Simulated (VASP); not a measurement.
# BP (F-43m) in VASP: single point with LDA

Aim: the single point of BP with LDA.

All numbers are computed with VASP 6.6.1; they aren't measurements. Logs are shortened: lines on timing, memory, paths and dates and some standing lists are left out, and cuts for length are marked.

### 1 The cell of the first run

It takes space group F-43m (No. 216, cubic). Conventional cell: a = 4.548 Å, b = 4.548 Å, c = 4.548 Å, α = 90.00°, β = 90.00°, γ = 90.00°. Within 2.6 Å of B (site symmetry -43m) lie 4 P at 1.97 Å. Within 2.6 Å of P (site symmetry -43m) lie 4 B at 1.97 Å.

### 2 Single point, LDA

INCAR

```
SYSTEM = BP
PREC = Accurate
ENCUT = 500
EDIFF = 1E-6
ISMEAR = -1
SIGMA = 0.01
LREAL = .FALSE.
LASPH = .TRUE.
NELM = 120
ALGO = Normal
ISIF = 2
LWAVE = .FALSE.
LCHARG = .FALSE.
NBANDS = 11
GGA_COMPAT = .FALSE.
```

KPOINTS

```
regular mesh
0
G
  10 10 10
  0 0 0
```

POSCAR

```
BP
1.0
    0.0000000000      2.2740492018      2.2740492018
    2.2740492018      0.0000000000      2.2740492018
    2.2740492018      2.2740492018      0.0000000000
B P
1 1
Direct
    0.0000000000      0.0000000000      0.0000000000
    0.7499999994      0.7499999994      0.7499999994
```

Potentials or basis: VASP PAW LDA potentials, release 64 (B, P).

On the command line:

```bash
> cat potpaw_LDA.64/B/POTCAR potpaw_LDA.64/P/POTCAR > POTCAR
> mpirun -np 1 vasp_std > vasp.out
```

OUTCAR:

```text
SYSTEM = BP
   PREC = Accurate
   ENCUT = 500
   EDIFF = 1E-6
   ISMEAR = -1
   LREAL = .FALSE.
   LASPH = .TRUE.
   NELM = 120
   ISIF = 2

 ion  position               nearest neighbor table
   1  0.000  0.000  0.000-   2 1.97   2 1.97   2 1.97   2 1.97
   2  0.750  0.750  0.750-   1 1.97   1 1.97   1 1.97   1 1.97

  LATTYP: Found a face centered cubic cell.
 ALAT       =     4.5480984036

  Lattice vectors:

 A1 = (   0.0000000000,   2.2740492018,   2.2740492018)
 A2 = (   2.2740492018,   0.0000000000,   2.2740492018)
 A3 = (   2.2740492018,   2.2740492018,   0.0000000000)

Analysis of symmetry for initial positions (statically):
=====================================================================
 Subroutine PRICEL returns:
 Original cell was already a primitive cell.

 Routine SETGRP: Setting up the symmetry group for a
 face centered cubic supercell.

 Subroutine GETGRP returns: Found 24 space group operations
 (whereof 24 operations were pure point group operations)
 out of a pool of 48 trial point group operations.

The static configuration has the point symmetry T_d .

Analysis of symmetry for dynamics (positions and initial velocities):
=====================================================================
 Subroutine PRICEL returns:
 Original cell was already a primitive cell.

 Routine SETGRP: Setting up the symmetry group for a
 face centered cubic supercell.

 Subroutine GETGRP returns: Found 24 space group operations
 (whereof 24 operations were pure point group operations)
 out of a pool of 48 trial point group operations.

The dynamic configuration has the point symmetry T_d .

 Subroutine INISYM returns: Found 24 space group operations
 (whereof 24 operations are pure point group operations),
 and found     1 'primitive' translations

----------------------------------------------------------------------------------------

                                     Primitive cell

  volume of cell :      23.5196

  direct lattice vectors                    reciprocal lattice vectors
     0.000000000  2.274049202  2.274049202    -0.219872112  0.219872112  0.219872112
     2.274049202  0.000000000  2.274049202     0.219872112 -0.219872112  0.219872112
     2.274049202  2.274049202  0.000000000     0.219872112  0.219872112 -0.219872112

  length of vectors
     3.215991223  3.215991223  3.215991223     0.380829669  0.380829669  0.380829669

  position of ions in fractional coordinates (direct lattice)
     0.000000000  0.000000000  0.000000000
     0.749999999  0.749999999  0.749999999

  ion indices of the primitive-cell ions
   primitive index   ion index
                 1           1
                 2           2

----------------------------------------------------------------------------------------

 KPOINTS: regular mesh

Automatic generation of k-mesh.
 Grid dimensions read from file:
 generate k-points for:   10   10   10

 Generating k-lattice:

  Cartesian coordinates                     Fractional coordinates (reciprocal lattice)
    -0.021987211  0.021987211  0.021987211     0.100000000  0.000000000  0.000000000
     0.021987211 -0.021987211  0.021987211     0.000000000  0.100000000  0.000000000
     0.021987211  0.021987211 -0.021987211     0.000000000  0.000000000  0.100000000

  Length of vectors
     0.038082967  0.038082967  0.038082967

  Shift w.r.t. Gamma in fractional coordinates (k-lattice)
     0.000000000  0.000000000  0.000000000

 Subroutine IBZKPT returns following result:
 ===========================================

 Found     47 irreducible k-points:

 Following reciprocal coordinates:
            Coordinates               Weight
  0.000000  0.000000  0.000000      1.000000
  0.100000  0.000000  0.000000      8.000000
  0.200000  0.000000  0.000000      8.000000
  0.300000  0.000000  0.000000      8.000000
  0.400000  0.000000  0.000000      8.000000
  0.500000  0.000000  0.000000      4.000000
[... 16 lines left out ...]
  0.300000  0.300000  0.000000      6.000000
  0.400000  0.300000  0.000000     24.000000
 [... further k-points ...]
   k-points           NKPTS =     47   k-points in BZ     NKDIM =     47   number of bands    NBANDS=     11
   number of dos      NEDOS =    301   number of ions     NIONS =      2
   total plane-waves  NPLWV =  13824
   dimension x,y,z NGX =    24 NGY =   24 NGZ =   24
   dimension x,y,z NGXF=    48 NGYF=   48 NGZF=   48
   ions per type =               1   1
   NGX,Y,Z   is equivalent  to a cutoff of  12.41, 12.41, 12.41 a.u.
   NGXF,Y,Z  is equivalent  to a cutoff of  24.81, 24.81, 24.81 a.u.
 SYSTEM =  BP
   PREC   = accura    normal or accurate (medium, high low for compatibility)
   ISTART =      0    job   : 0-new  1-cont  2-samecut
   ICHARG =      2    charge: 1-file 2-atom 10-const
   ISPIN  =      1    spin polarized calculation?
   LNONCOLLINEAR =      F non collinear calculations
   LSORBIT =      F    spin-orbit coupling
   LASPH  =      T    aspherical Exc in radial PAW
   ENCUT  =  500.0 eV  36.75 Ry    6.06 a.u.   5.86  5.86  5.86*2*pi/ulx,y,z
   NELM   =    120;   NELMIN=  2; NELMDL= -5     # of ELM steps
   EDIFF  = 0.1E-05   stopping-criterion for ELM
   LREAL  =      F    real-space projection
   EDIFFG = 0.1E-04   stopping-criterion for IOM
   NSW    =      0    number of steps for IOM
   IBRION =     -1    ionic relax: 0-MD 1-quasi-New 2-CG
   NFREE  =      0    steps in history (QN), initial steepest desc. (CG)
   ISIF   =      2    stress and relaxation
   ISYM   =      2    0-nonsym 1-usesym 2-fastsym
   POTIM  = 0.5000    time-step for ionic-motion
   TEBEG  =    0.0;   TEEND  =   0.0 temperature during run
   PSTRESS=    0.0 pullay stress
   NELECT =       8.0000    total number of electrons
   NUPDOWN=      -1.0000    fix difference up-down
   EMIN   =  10.00;   EMAX   =-10.00  energy-range for DOS
   EFERMI =   0.00;   METHOD = LEGACY
   ISMEAR =    -1;   SIGMA  =   0.01  broadening in eV -4-tet -1-fermi 0-gaus
   EFERMI_NEDOS =   21; number of points for ismear=-14 and -15
   IALGO  =     38    algorithm
   IMIX   =      4    mixing-type and parameters
     AMIX     =   0.40;   BMIX     =  1.00
     AMIX_MAG =   1.60;   BMIX_MAG =  1.00
  volume/ion in A,a.u.               =      11.76        79.36
  Fermi-wavevector in a.u.,A,eV,Ry     =   1.142777  2.159536 17.768395  1.305940
  Thomas-Fermi vector in A             =   2.279474
   LORBIT       =      0    0 simple, 1 ext, 2 COOP (PROOUT), +10 PAW based schemes
   GGA     = CA    functional components
   LHFCALC =     F    Hartree Fock is set to
   AEXX    =    0.0000 exact exchange contribution
   IVDW    =     0    specifies the selected vdW correction
   LEPSILON=     F    determine dielectric tensor
   LRPA    =     F    only Hartree local field effects (RPA)
 non-spin polarized calculation
  energy-cutoff  :      500.00
  volume of cell :       23.52
 maximum number of plane-waves:       610
   NGX = 11   NGY = 11   NGZ = 11

 number of electron       8.0000000 magnetization

 Free energy of the ion-electron system (eV)
  ---------------------------------------------------
  ext. energy  EPLUGINS =         0.00000000
  ---------------------------------------------------
  free energy    TOTEN  =       -14.38119615 eV

  energy without entropy =      -14.38119615  energy(sigma->0) =      -14.38119615

 E-fermi :   7.6084     XC(G=0): -11.0605

 val. band max:        7.3266570090   @ k =   0.0000   0.0000   0.0000
 cond. band min:       8.5219422099   @ k =   0.4000   0.4000   0.0000
 fundamental gap:      1.1952852009
 Fermi energy:         7.6084452455

 k-point     1 :       0.0000    0.0000    0.0000
  band No.  band energies     occupation
      1      -8.0049      2.00000
      2       7.3267      2.00000
      3       7.3267      2.00000
      4       7.3267      2.00000
      5      10.6950      0.00000
      6      10.6950      0.00000
      7      10.6950      0.00000
      8      14.5941      0.00000
      9      18.5368      0.00000
     10      19.4887      0.00000
     11      19.4887      0.00000

 k-point     2 :       0.1000    0.0000    0.0000
  band No.  band energies     occupation
      1      -7.8259      2.00000
      2       6.0396      2.00000
      3       7.0349      2.00000
      4       7.0349      2.00000
      5      11.0986      0.00000
      6      11.0986      0.00000
      7      11.1153      0.00000
      8      15.1083      0.00000
      9      18.7740      0.00000
     10      18.7740      0.00000
     11      19.0969      0.00000

 k-point     3 :       0.2000    0.0000    0.0000
  band No.  band energies     occupation
      1      -7.2957      2.00000
      2       3.7185      2.00000
      3       6.4812      2.00000
      4       6.4812      2.00000
      5      11.3056      0.00000
      6      11.8110      0.00000
      7      11.8110      0.00000
      8      16.2404      0.00000
      9      18.1522      0.00000
     10      18.1522      0.00000
     11      19.9733      0.00000

 k-point     4 :       0.3000    0.0000    0.0000
  band No.  band energies     occupation
      1      -6.4440      2.00000
      2       1.3769      2.00000
      3       5.9969      2.00000
      4       5.9969      2.00000
      5      11.2176      0.00000
      6      12.1399      0.00000
      7      12.1399      0.00000
      8      17.0986      0.00000
      9      18.7073      0.00000
     10      18.7073      0.00000
     11      20.2629      0.00000

 k-point     5 :       0.4000    0.0000    0.0000
  band No.  band energies     occupation
      1      -5.3823      2.00000
      2      -0.6303      2.00000
      3       5.6900      2.00000
      4       5.6900      2.00000
      5      11.1090      0.00000
      6      12.0745      0.00000
      7      12.0745      0.00000
      8      17.2625      0.00000
      9      20.3705      0.00000
     10      20.3705      0.00000
     11      21.1193      0.00000
[... 211 lines left out ...]
 k-point    21 :      -0.3000    0.2000    0.0000
  band No.  band energies     occupation
      1      -5.1620      2.00000
      2       0.4135      2.00000
      3       2.7041      2.00000
      4       5.4253      2.00000
      5      11.1618      0.00000
      6      13.4023      0.00000
      7      14.1508      0.00000
      8      16.5033      0.00000
      9      17.6656      0.00000
     10      19.8029      0.00000
     11      24.0622      0.00000

 k-point    22 :      -0.2000    0.2000    0.0000
  band No.  band energies     occupation
      1      -6.1548      2.00000
      2       2.1365      2.00000
      3       3.1830      2.00000
      4       6.0956      2.00000
      5      11.7401      0.00000
      6      12.5918      0.00000
      7      13.6319      0.00000
      8      15.5257      0.00000
      9      16.7991      0.00000
     10      20.7244      0.00000
     11      22.8721      0.00000

 k-point    23 :       0.3000    0.3000    0.0000
  band No.  band energies     occupation
      1      -5.9056      2.00000
      2       2.5667      2.00000
      3       4.1322      2.00000
      4       4.1322      2.00000
      5       8.8040      0.00000
      6      11.1559      0.00000
      7      16.0783      0.00000
      8      16.0783      0.00000
      9      20.1941      0.00000
     10      21.7268      0.00000
     11      23.4999      0.00000

 k-point    24 :       0.4000    0.3000    0.0000
  band No.  band energies     occupation
      1      -5.0877      2.00000
      2       1.2529      2.00000
      3       3.3056      2.00000
      4       3.8398      2.00000
      5       9.0896      0.00000
      6      10.8684      0.00000
      7      16.6822      0.00000
      8      16.6972      0.00000
      9      21.0800      0.00000
     10      22.5687      0.00000
     11      24.0665      0.00000

 [... further k-points ...]

------------------------ aborting loop because EDIFF is reached ----------------------------------------

  FORCE on cell =-STRESS in cart. coord.  units (eV):
  Direction    XX          YY          ZZ          XY          YZ          ZX
  --------------------------------------------------------------------------------------
  -------------------------------------------------------------------------------------
  Total       -0.9299965     -0.9299965     -0.9299965      0.0000000      0.0000000      0.0000000
  in kB      -63.3522901    -63.3522901    -63.3522901      0.0000000      0.0000000      0.0000000
  external PRESSURE =     -63.3522901 kB  Pullay stress =       0.0000000 kB

 VOLUME and BASIS-vectors are now :
 -----------------------------------------------------------------------------
  energy-cutoff  :      500.00
  volume of cell :       23.52
      direct lattice vectors                 reciprocal lattice vectors
     0.000000000  2.274049202  2.274049202    -0.219872112  0.219872112  0.219872112
     2.274049202  0.000000000  2.274049202     0.219872112 -0.219872112  0.219872112
     2.274049202  2.274049202  0.000000000     0.219872112  0.219872112 -0.219872112

 POSITION                                       TOTAL-FORCE (eV/Angst)
 -----------------------------------------------------------------------------------
      0.00000      0.00000      0.00000        -0.000000     -0.000000     -0.000000
      3.41107      3.41107      3.41107         0.000000      0.000000      0.000000
 -----------------------------------------------------------------------------------
    total drift:                                0.000000      0.000000      0.000000

  FREE ENERGIE OF THE ION-ELECTRON SYSTEM (eV)
  ---------------------------------------------------
  free  energy   TOTEN  =       -14.3811961487 eV

  energy  without entropy=      -14.3811961487  energy(sigma->0) =      -14.38119615
```

Wall time 4.5 s (1 thread of Intel Xeon 8481C, shared host); peak memory 0.13 GiB.

What came out:

```yaml
Free_energy: -14.3812 eV
Pressure: -6.3 GPa
Band_gap_on_the_k_mesh: 1.20 eV (least direct gap 3.37 eV)
```

Levels at points of the mesh, in eV from the valence-band top:
| k point | band 1 | band 2 | band 3 | band 4 | band 5 | band 6 | band 7 | band 8 |
| --- | --- | --- | --- | --- | --- | --- | --- | --- |
| (0.00, 0.00, 0.00) | -15.33 | 0.00 | 0.00 | 0.00 | 3.37 | 3.37 | 3.37 | 7.27 |
| (0.50, 0.00, 0.00) | -12.03 | -8.96 | -1.74 | -1.74 | 3.74 | 4.67 | 4.67 | 9.90 |
| (0.50, 0.50, 0.00) | -10.54 | -8.45 | -4.08 | -4.08 | 1.31 | 1.56 | 11.94 | 11.94 |

Caveat: the cell stands under tension.
